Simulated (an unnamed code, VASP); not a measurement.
## LiF in VASP and in the unnamed code

```
CELL_PARAMETERS angstrom
0.00000 2.03430 2.03430
2.03430 0.00000 2.03430
2.03430 2.03430 0.00000
ATOMIC_POSITIONS crystal
Li 0.50000 0.50000 0.50000
F 0.00000 0.00000 0.00000
```

Change from the starting cell: the structure that the rattled cell fell into.

Alike in both runs: functional PBE; k mesh 10 × 10 × 10; occupations gaussian, width 0.02 eV; no spin polarisation.

The unnamed code relaxed the structure, and its values are those at the end. VASP's run is a single point on that final structure, the one shown.

```csv
,VASP,unnamed code
version,VASP 6.6.1,unnamed code
potentials or method,"VASP PAW PBE potentials, release 64 (Li_sv, F)","scalar-relativistic, plane waves, PAW"
plane-wave cutoff (eV),520,420
valence electrons in the cell,10,10
```

VASP gave:

```
gap on the k mesh at the Fermi level (eV) : 8.82
least direct gap on the mesh (eV)         : 8.82
```

Question: Estimate the unnamed code's values.

Answer: gap on the k mesh at the Fermi level (eV): 8.83; least direct gap on the mesh (eV): 8.83.

With one functional, cell and mesh, what is left measures potentials, basis and numerics.

Noted on VASP's run: the cutoff is under 1.25 times that of the potentials, so the pressure is a little rough.

Run times:

|  | VASP | unnamed code |
| --- | --- | --- |
| wall time | not given | 1.6 s |
| run on | 1 core | 1 thread |
| processor | Intel Xeon Platinum 8259CL (Skylake/Cascade Lake) | Arm Neoverse V1 |
| launch command | `mpirun -np 1 vasp_std > vasp.out` | `dft run input.yaml --threads 1 --pin off --max-ram 2560MiB --backend cpu --events-out ev --progress --plain --runs-dir out` |

Each time is that of a single run on a shared host, so it is rough. The unnamed code's time covers its whole relaxation, of 2 steps. The unnamed code was a development build. These times show the scale of the cost.
